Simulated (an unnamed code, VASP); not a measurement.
**Two plane-wave programs on TaHg2P3**

INCAR

```
SYSTEM = TaHg2P3
  PREC = Accurate
  ENCUT = 600
  EDIFF = 1E-6
  ISMEAR = 0
  SIGMA = 0.1
  LREAL = .FALSE.
  LASPH = .TRUE.
  NELM = 60
  ALGO = Normal
  ISIF = 3
  LWAVE = .FALSE.
  LCHARG = .FALSE.
  GGA = PE
  IBRION = 2
  NSW = 100
  EDIFFG = -0.01
```

The input KPOINTS:

```
Automatic mesh
0
G
  6 6 10
  0 0 0
```

File POSCAR:

```
TaHg2P3
1.0
    6.4506323400      0.0000000000      0.0000000000
   -3.2253161700      5.5864114800      0.0000000000
    0.0000000000      0.0000000000      3.5578291600
Ta Hg P
1 2 3
Direct
    0.0000000000      0.0000000000      0.0000000000
    0.3333333300      0.6666666700      0.0000000000
    0.6666666700      0.3333333300      0.0000000000
    0.5000000000      0.0000000000      0.5000000000
    0.5000000000      0.5000000000      0.5000000000
    0.0000000000      0.5000000000      0.5000000000
```

Input for the unnamed code:

```yaml
crystal:
  lattice:
    - [6.45063234, 0.0, 0.0]
    - [-3.22531617, 5.58641148, 0.0]
    - [0.0, 0.0, 3.55782916]
  atoms:
    - { symbol: Ta, position: [0.0, 0.0, 0.0] }
    - { symbol: Hg, position: [0.33333333, 0.66666667, 0.0] }
    - { symbol: Hg, position: [0.66666667, 0.33333333, 0.0] }
    - { symbol: P, position: [0.5, 0.0, 0.5] }
    - { symbol: P, position: [0.5, 0.5, 0.5] }
    - { symbol: P, position: [0.0, 0.5, 0.5] }
basis:
  ecutwfc: 420
kpoints:
  mp_grid: { grid: [6, 6, 10] }
hamiltonian:
  xc: pbe
scf:
  occupations: { method: gaussian, width: 0.1 }
output:
  forces: true
  stress: true
  eigenvalues: true
  write_density: true
  write_potential: true
  elf: true
  volumetric_format: npy
relax:
  adjacent_minimum: "off"
  f_tol: 0.01
  max_steps: 80
  cell: { stress_tol: 0.05 }
```

Change from the starting cell: species swapped into the TmB2Ru3 type (P6/mmm, No. 191).

Alike in both runs: task relaxation of cell and atoms; functional PBE; k mesh 6 × 6 × 10; occupations gaussian, width 0.1 eV; no spin polarisation.

|  | VASP | unnamed code |
| --- | --- | --- |
| version | VASP 6.6.1 | unnamed code |
| potentials or method | VASP PAW PBE potentials, release 64 (Ta_pv, Hg, P) | scalar-relativistic, plane waves, PAW |
| plane-wave cutoff (eV) | 600 | 420 |
| valence electrons in the cell | 50 | 68 |

```csv
,VASP,unnamed code,unnamed code less VASP
"gap on the k mesh at the Fermi level, each at its own relaxed structure (eV)",none,none,-
relaxed volume (Å³/atom),20.44,20.52,+0.084
relaxed length of the cell vector where the two differ most in proportion (Å),5.729,5.808,+0.0787
```

A gap of «none» marks a metal or a gap that the smearing closes. VASP's potentials hold 50 valence electrons a cell and the unnamed code's 68, so a difference there can come from the potentials and not from the codes.

Neither program's run includes spin-orbit coupling.

Run times:

|  | unnamed code | VASP |
| --- | --- | --- |
| wall time | 266 s | not given |
| run on | 1 thread | 1 core |
| processor | Arm Neoverse V2 | AMD EPYC 9R45 (Zen 5) |
| launch command | `dft run input.yaml --threads 1 --pin off --max-ram 2048MiB --backend cpu --events-out ev --progress --plain --runs-dir out` | `mpirun -np 1 vasp_std > vasp.out` |

Each time is that of a single run on a host shared with other jobs, which can slow it. The unnamed code's time covers its whole relaxation, of 24 steps. The unnamed code was a development build. These times show the scale of the cost.
